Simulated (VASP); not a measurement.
Input of a VASP 6.6.1 run:

The input INCAR:

```
PREC = Accurate ; ENCUT = 500
EDIFF = 1E-6 ; ISMEAR = 0
SIGMA = 0.1 ; LREAL = False
LASPH = True ; NELM = 120
ALGO = Normal ; ISIF = 2
LWAVE = False ; LCHARG = False
GGA = PE ; NBANDS = 21
GGA_COMPAT = False
```

File KPOINTS:

```
Automatic mesh
0
Gamma
  12 12 12
```

POSCAR

```
Ge
1.0
    0.0000000000      2.8807770183      2.8807770183
    2.8807770183      0.0000000000      2.8807770183
    2.8807770183      2.8807770183      0.0000000000
Ge
2
Direct
    0.0000000000      0.0000000000      0.0000000000
    0.2500000000      0.2500000000      0.2500000000
```

Potentials or basis: VASP PAW PBE potentials, release 64 (Ge_d).

Command:

```console
$ cat potpaw_PBE.64/Ge_d/POTCAR > POTCAR
$ mpirun -np 1 vasp_std > vasp.out
```

(1) Predict the pressure.

(2) Estimate the band gap on the k mesh.

Answers

(1) -0.1 GPa.

(2) zero (filled and empty bands touch).

Caveat: semilocal functionals underestimate gaps, and a narrow one can read as zero.

Time and hardware: the PBE single point behind this (2 atoms in its input) took 72 s (wall time) on one MPI rank of Intel Xeon 8481C. The host was shared, so the time is rough.
